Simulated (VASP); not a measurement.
# Si3C (Cm) in VASP: single point with PBEsol

Aim: the single point of Si3C with PBEsol.

All numbers are computed with VASP 6.6.1; they aren't measurements. Logs are shortened: lines on timing, memory, paths and dates and some standing lists are left out, and cuts for length are marked.

## (1) The cell of the first run

The typed cell holds 4 atoms: a = 3.327 Å, b = 3.327 Å, c = 6.262 Å, α = 74.58°, β = 74.58°, γ = 60.00°.

## (2) Single point, PBEsol

The input, INCAR:

```
SYSTEM = Si3C
ALGO = Normal
EDIFF = 1E-6
ENCUT = 600
GGA = PS
GGA_COMPAT = .FALSE.
ISIF = 2
ISMEAR = 0
LASPH = .TRUE.
LCHARG = .TRUE.
LELF = .TRUE.
LREAL = .FALSE.
LVHAR = .TRUE.
LWAVE = .FALSE.
NBANDS = 16
NELM = 120
PREC = Accurate
SIGMA = 0.1
```

The input, KPOINTS:

```
k-points
0
G
  8 8 4
  0 0 0
```

The input, POSCAR:

```
Si3C
1.0
    0.0002482974     -2.3522468275     -2.3528602917
   -2.3522468275      0.0002482974     -2.3528602917
    2.6562505033      2.6562505033     -5.0101265363
C Si
1 3
Direct
    0.5005281677      0.5005281677      0.4983449859
    0.0056775670      0.0056775670     -0.0168489970
    0.6071923461      0.6071923461      0.1784524865
    0.1366019191      0.1366019191      0.5900515247
```

Potentials or basis: VASP PAW PBE potentials, release 64 (C, Si).

Command:

```
$ cat potpaw_PBE.64/C/POTCAR potpaw_PBE.64/Si/POTCAR > POTCAR
$ mpirun -np 1 vasp_std > vasp.out
```

OUTCAR:

```text
SYSTEM = Si3C
   EDIFF = 1E-6
   ENCUT = 600
   GGA = PS
   ISIF = 2
   ISMEAR = 0
   LASPH = .TRUE.
   LREAL = .FALSE.
   NELM = 120
   PREC = Accurate

 ion  position               nearest neighbor table
   1  0.501  0.501  0.498-   3 1.91   4 2.00   4 2.00   4 2.00
   2  0.006  0.006  0.983-   3 2.25   3 2.25   3 2.25   4 2.34
   3  0.607  0.607  0.178-   1 1.91   2 2.25   2 2.25   2 2.25   4 3.12   4 3.12   4 3.12
   4  0.137  0.137  0.590-   1 2.00   1 2.00   1 2.00   2 2.34   3 3.12   3 3.12   3 3.12

  LATTYP: Found a base centered monoclinic cell.
 ALAT       =     5.7626036112
 B/A-ratio  =     0.5773311398
 C/A-ratio  =     1.0866623846
 COS(beta)  =    -0.3070839062

  Lattice vectors:

 A1 = (  -0.0002482974,   2.3522468275,   2.3528602917)
 A2 = (   2.3522468275,  -0.0002482974,   2.3528602917)
 A3 = (   2.6562505033,   2.6562505033,  -5.0101265363)

Analysis of symmetry for initial positions (statically):
=====================================================================
 Subroutine PRICEL returns:
 Original cell was already a primitive cell.

 Routine SETGRP: Setting up the symmetry group for a
 base centered monoclinic supercell.

 Subroutine GETGRP returns: Found  2 space group operations
 (whereof  2 operations were pure point group operations)
 out of a pool of  4 trial point group operations.

The static configuration has the point symmetry C_1h.

Analysis of symmetry for dynamics (positions and initial velocities):
=====================================================================
 Subroutine PRICEL returns:
 Original cell was already a primitive cell.

 Routine SETGRP: Setting up the symmetry group for a
 base centered monoclinic supercell.

 Subroutine GETGRP returns: Found  2 space group operations
 (whereof  2 operations were pure point group operations)
 out of a pool of  4 trial point group operations.

The dynamic configuration has the point symmetry C_1h.

 Subroutine INISYM returns: Found  2 space group operations
 (whereof  2 operations are pure point group operations),
 and found     1 'primitive' translations

----------------------------------------------------------------------------------------

                                     Primitive cell

  volume of cell :      57.1265

  direct lattice vectors                    reciprocal lattice vectors
     0.000248297 -2.352246828 -2.352860292     0.109380725 -0.315699859 -0.109385521
    -2.352246828  0.000248297 -2.352860292    -0.315699859  0.109380725 -0.109385521
     2.656250503  2.656250503 -5.010126536     0.096891784  0.096891784 -0.096856296

  length of vectors
     3.327013188  3.327013188  6.262004582     0.351561852  0.351561852  0.167801006

  position of ions in fractional coordinates (direct lattice)
     0.500528168  0.500528168  0.498344986
     0.005677567  0.005677567  0.983151003
     0.607192346  0.607192346  0.178452486
     0.136601919  0.136601919  0.590051525

  ion indices of the primitive-cell ions
   primitive index   ion index
                 1           1
                 2           2
                 3           3
                 4           4

----------------------------------------------------------------------------------------

 KPOINTS: k-points

Automatic generation of k-mesh.
 Grid dimensions read from file:
 generate k-points for:    8    8    4

 Generating k-lattice:

  Cartesian coordinates                     Fractional coordinates (reciprocal lattice)
     0.013672591 -0.039462482 -0.013673190     0.125000000  0.000000000  0.000000000
    -0.039462482  0.013672591 -0.013673190     0.000000000  0.125000000  0.000000000
     0.024222946  0.024222946 -0.024214074     0.000000000  0.000000000  0.250000000

  Length of vectors
     0.043945232  0.043945232  0.041950252

  Shift w.r.t. Gamma in fractional coordinates (k-lattice)
     0.000000000  0.000000000  0.000000000

 Subroutine IBZKPT returns following result:
 ===========================================

 Found     78 irreducible k-points:

 Following reciprocal coordinates:
            Coordinates               Weight
  0.000000  0.000000  0.000000      1.000000
  0.125000  0.000000  0.000000      4.000000
  0.250000  0.000000  0.000000      4.000000
  0.375000  0.000000  0.000000      4.000000
  0.500000  0.000000  0.000000      2.000000
  0.125000  0.125000  0.000000      2.000000
[... 16 lines left out ...]
  0.125000  0.000000  0.250000      4.000000
  0.250000  0.000000  0.250000      4.000000
 [... further k-points ...]
   k-points           NKPTS =     78   k-points in BZ     NKDIM =     78   number of bands    NBANDS=     16
   number of dos      NEDOS =    301   number of ions     NIONS =      4
   total plane-waves  NPLWV =  39200
   dimension x,y,z NGX =    28 NGY =   28 NGZ =   50
   dimension x,y,z NGXF=    56 NGYF=   56 NGZF=  100
   ions per type =               1   3
   NGX,Y,Z   is equivalent  to a cutoff of  13.99, 13.99, 13.27 a.u.
   NGXF,Y,Z  is equivalent  to a cutoff of  27.98, 27.98, 26.55 a.u.
 SYSTEM =  Si3C
   PREC   = accura    normal or accurate (medium, high low for compatibility)
   ISTART =      0    job   : 0-new  1-cont  2-samecut
   ICHARG =      2    charge: 1-file 2-atom 10-const
   ISPIN  =      1    spin polarized calculation?
   LNONCOLLINEAR =      F non collinear calculations
   LSORBIT =      F    spin-orbit coupling
   LASPH  =      T    aspherical Exc in radial PAW
   ENCUT  =  600.0 eV  44.10 Ry    6.64 a.u.   6.64  6.64 12.51*2*pi/ulx,y,z
   NELM   =    120;   NELMIN=  2; NELMDL= -5     # of ELM steps
   EDIFF  = 0.1E-05   stopping-criterion for ELM
   LREAL  =      F    real-space projection
   EDIFFG = 0.1E-04   stopping-criterion for IOM
   NSW    =      0    number of steps for IOM
   IBRION =     -1    ionic relax: 0-MD 1-quasi-New 2-CG
   NFREE  =      0    steps in history (QN), initial steepest desc. (CG)
   ISIF   =      2    stress and relaxation
   ISYM   =      2    0-nonsym 1-usesym 2-fastsym
   POTIM  = 0.5000    time-step for ionic-motion
   TEBEG  =    0.0;   TEEND  =   0.0 temperature during run
   PSTRESS=    0.0 pullay stress
   NELECT =      16.0000    total number of electrons
   NUPDOWN=      -1.0000    fix difference up-down
   EMIN   =  10.00;   EMAX   =-10.00  energy-range for DOS
   EFERMI =   0.00;   METHOD = LEGACY
   ISMEAR =     0;   SIGMA  =   0.10  broadening in eV -4-tet -1-fermi 0-gaus
   EFERMI_NEDOS =   21; number of points for ismear=-14 and -15
   IALGO  =     38    algorithm
   IMIX   =      4    mixing-type and parameters
     AMIX     =   0.40;   BMIX     =  1.00
     AMIX_MAG =   1.60;   BMIX_MAG =  1.00
  volume/ion in A,a.u.               =      14.28        96.38
  Fermi-wavevector in a.u.,A,eV,Ry     =   1.071114  2.024111 15.609750  1.147284
  Thomas-Fermi vector in A             =   2.206844
   LORBIT       =      0    0 simple, 1 ext, 2 COOP (PROOUT), +10 PAW based schemes
   GGA     = PS    functional components
   LHFCALC =     F    Hartree Fock is set to
   AEXX    =    0.0000 exact exchange contribution
   IVDW    =     0    specifies the selected vdW correction
   LEPSILON=     F    determine dielectric tensor
   LRPA    =     F    only Hartree local field effects (RPA)
 non-spin polarized calculation
 Gauss-broadening in eV      SIGMA  =   0.10
  energy-cutoff  :      600.00
  volume of cell :       57.13
 maximum number of plane-waves:      1949
   NGX = 13   NGY = 13   NGZ = 25

 number of electron      16.0000000 magnetization

 Free energy of the ion-electron system (eV)
  ---------------------------------------------------
  ext. energy  EPLUGINS =         0.00000000
  ---------------------------------------------------
  free energy    TOTEN  =       -25.82733049 eV

  energy without entropy =      -25.82291776  energy(sigma->0) =      -25.82512413

 E-fermi :   8.2248     XC(G=0): -10.6024

 val. band max:        8.1794164172   @ k =  -0.3750   0.5000   0.2500
 cond. band min:       8.2598818361   @ k =   0.5000   0.0000   0.2500
 fundamental gap:      0.0804654189
 Fermi energy:         8.2248499725

 k-point     1 :       0.0000    0.0000    0.0000
  band No.  band energies     occupation
      1      -7.1591      2.00000
      2      -3.5825      2.00000
      3      -1.0878      2.00000
      4       5.1565      2.00000
      5       5.1575      2.00000
      6       6.3867      2.00000
[... 8 lines left out ...]
     15      14.6098      0.00000
     16      15.7883      0.00000

 k-point     2 :       0.1250    0.0000    0.0000
  band No.  band energies     occupation
      1      -6.9347      2.00000
      2      -3.3639      2.00000
      3      -0.8555      2.00000
      4       3.9724      2.00000
      5       4.8813      2.00000
      6       6.2196      2.00000
[... 8 lines left out ...]
     15      15.3136      0.00000
     16      16.1949      0.00000

 k-point     3 :       0.2500    0.0000    0.0000
  band No.  band energies     occupation
      1      -6.2864      2.00000
      2      -2.7296      2.00000
      3      -0.2825      2.00000
      4       2.0655      2.00000
      5       4.3326      2.00000
      6       5.0586      2.00000
[... 8 lines left out ...]
     15      15.3281      0.00000
     16      15.4535      0.00000

 k-point     4 :       0.3750    0.0000    0.0000
  band No.  band energies     occupation
      1      -5.3380      2.00000
      2      -1.9198      2.00000
      3      -0.3914      2.00000
      4       1.5809      2.00000
      5       2.7716      2.00000
      6       3.8879      2.00000
[... 8 lines left out ...]
     15      15.6082      0.00000
     16      15.6435      0.00000
[... 324 lines left out ...]
 k-point    22 :       0.0000    0.0000    0.2500
  band No.  band energies     occupation
      1      -7.0586      2.00000
      2      -4.1653      2.00000
      3      -0.0008      2.00000
      4       4.7309      2.00000
      5       5.1597      2.00000
      6       5.1606      2.00000
[... 8 lines left out ...]
     15      14.8417      0.00000
     16      16.2136      0.00000

 k-point    23 :       0.1250    0.0000    0.2500
  band No.  band energies     occupation
      1      -6.8674      2.00000
      2      -3.7859      2.00000
      3      -0.1105      2.00000
      4       3.9388      2.00000
      5       4.8590      2.00000
      6       5.3235      2.00000
[... 8 lines left out ...]
     15      15.2658      0.00000
     16      16.1054      0.00000

 k-point    24 :       0.2500    0.0000    0.2500
  band No.  band energies     occupation
      1      -6.2578      2.00000
      2      -2.9211      2.00000
      3      -0.0016      2.00000
      4       2.1224      2.00000
      5       4.2909      2.00000
      6       4.6725      2.00000
[... 8 lines left out ...]
     15      15.6221      0.00000
     16      15.9008      0.00000

 [... further k-points ...]

------------------------ aborting loop because EDIFF is reached ----------------------------------------

  FORCE on cell =-STRESS in cart. coord.  units (eV):
  Direction    XX          YY          ZZ          XY          YZ          ZX
  --------------------------------------------------------------------------------------
  -------------------------------------------------------------------------------------
  Total        0.0984479      0.0984479      0.0607418     -0.0099604      0.0300424      0.0300424
  in kB        2.7610815      2.7610815      1.7035715     -0.2793517      0.8425725      0.8425725
  external PRESSURE =       2.4085782 kB  Pullay stress =       0.0000000 kB

 VOLUME and BASIS-vectors are now :
 -----------------------------------------------------------------------------
  energy-cutoff  :      600.00
  volume of cell :       57.13
      direct lattice vectors                 reciprocal lattice vectors
     0.000248297 -2.352246828 -2.352860292     0.109380725 -0.315699859 -0.109385521
    -2.352246828  0.000248297 -2.352860292    -0.315699859  0.109380725 -0.109385521
     2.656250503  2.656250503 -5.010126536     0.096891784  0.096891784 -0.096856296

 POSITION                                       TOTAL-FORCE (eV/Angst)
 -----------------------------------------------------------------------------------
      0.14649      0.14649     -4.85212         0.001970      0.001970     -0.003541
      2.59814      2.59814     -4.95243         0.027788      0.027788     -0.020277
     -0.95410     -0.95410     -3.75135        -0.033582     -0.033582      0.023088
      1.24604      1.24604     -3.59904         0.003824      0.003824      0.000731
 -----------------------------------------------------------------------------------
    total drift:                               -0.000013     -0.000013      0.000011

  FREE ENERGIE OF THE ION-ELECTRON SYSTEM (eV)
  ---------------------------------------------------
  free  energy   TOTEN  =       -25.8273304944 eV

  energy  without entropy=      -25.8229177586  energy(sigma->0) =      -25.82512413
```

Run time: 1.7 min. Hardware: 1 thread of Intel Xeon 8481C, shared host; peak memory 0.23 GiB.

Results:

```yaml
Free_energy: -25.8273 eV
Pressure: 0.2 GPa
Largest_force: 0.053 eV/Å
Band_gap_on_the_k_mesh: zero (bands 8 and 9 overlap by 2.14 eV)
```

Forces in eV/Å, atoms in the order of the input:
```
C    0.002  0.002 -0.004
Si   0.028  0.028 -0.020
Si  -0.034 -0.034  0.023
Si   0.004  0.004  0.001
```

Caveat: the PAW data sets were made with another functional, which shifts forces and pressure a little.

The gap in the log of VASP goes by the Fermi energy; the results here count the filled bands.